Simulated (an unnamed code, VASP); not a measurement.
## Two plane-wave programs on Sr

INCAR

```
ALGO     = Normal         # electronic algorithm
EDIFF    = 1E-6           # SCF threshold, eV
ENCUT    = 520            # plane-wave cutoff, eV
GGA      = PS             # functional
ISIF     = 2              # what is computed and relaxed
ISMEAR   = 0              # smearing method
LASPH    = T              # aspherical terms in the spheres
LCHARG   = F              # write CHGCAR
LREAL    = F              # projectors in reciprocal space
LWAVE    = F              # write WAVECAR
NBANDS   = 11             # bands
NELM     = 60             # most SCF steps
PREC     = Accurate       # precision mode
SIGMA    = 0.03           # smearing width, eV
```

The input KPOINTS:

```
k-points
0
Gamma
  10 10 10
```

Contents of POSCAR:

```
Sr
1.0
    0.0000000000      2.8522031250      3.0423500000
    3.2324968750      0.0000000000      3.0423500000
    3.2324968750      2.8522031250      0.0000000000
Sr
1
Direct
    0.0000000000      0.0000000000      0.0000000000
```

Input for the unnamed code:

```yaml
crystal:
  lattice:
    - [0.0, 2.852203125, 3.04235]
    - [3.232496875, 0.0, 3.04235]
    - [3.232496875, 2.852203125, 0.0]
  atoms:
    - { symbol: Sr, position: [0.0, 0.0, 0.0] }
basis:
  ecutwfc: 420
kpoints:
  mp_grid: { grid: [10, 10, 10] }
hamiltonian:
  xc: pbesol
scf:
  occupations: { method: gaussian, width: 0.03 }
output:
  forces: true
  stress: true
  eigenvalues: true
```

Change from the starting cell: strain +0.0625 x Voigt [1, -1, 0, 0, 0, 0], atoms carried along.

Alike in both runs: task single point; functional PBEsol; k mesh 10 × 10 × 10; occupations gaussian, width 0.03 eV; no spin polarisation.

```csv
,VASP,unnamed code
version,VASP 6.6.1,unnamed code
potentials or method,"VASP PAW PBE potentials, release 64 (Sr_sv)","scalar-relativistic, plane waves, PAW"
plane-wave cutoff (eV),520,420
valence electrons in the cell,10,10
```

|  | VASP | unnamed code | unnamed code less VASP |
| --- | --- | --- | --- |
| gap on the k mesh at the Fermi level (eV) | none | none | - |
| pressure (GPa) | -0.9 | -0.9 | -0.01 |
| traceless stress, the component that is largest in VASP (GPa) | -0.40 | -0.40 | -0.002 |

VASP's potentials were made for PBE, not for PBEsol. A gap of «none» marks a metal or a gap that the smearing closes.

How long it took:

- unnamed code: 4 s of wall time on 1 thread of an Arm Neoverse V1, started by `dft run input.yaml --threads 1 --pin off --max-ram 2560MiB --backend cpu --events-out ev --progress --plain --runs-dir out`.

Each time is that of a single run on a host shared with other jobs, which can slow it. A run may also have computed things that aren't shown. The unnamed code was a development build. These times show the scale of the cost.
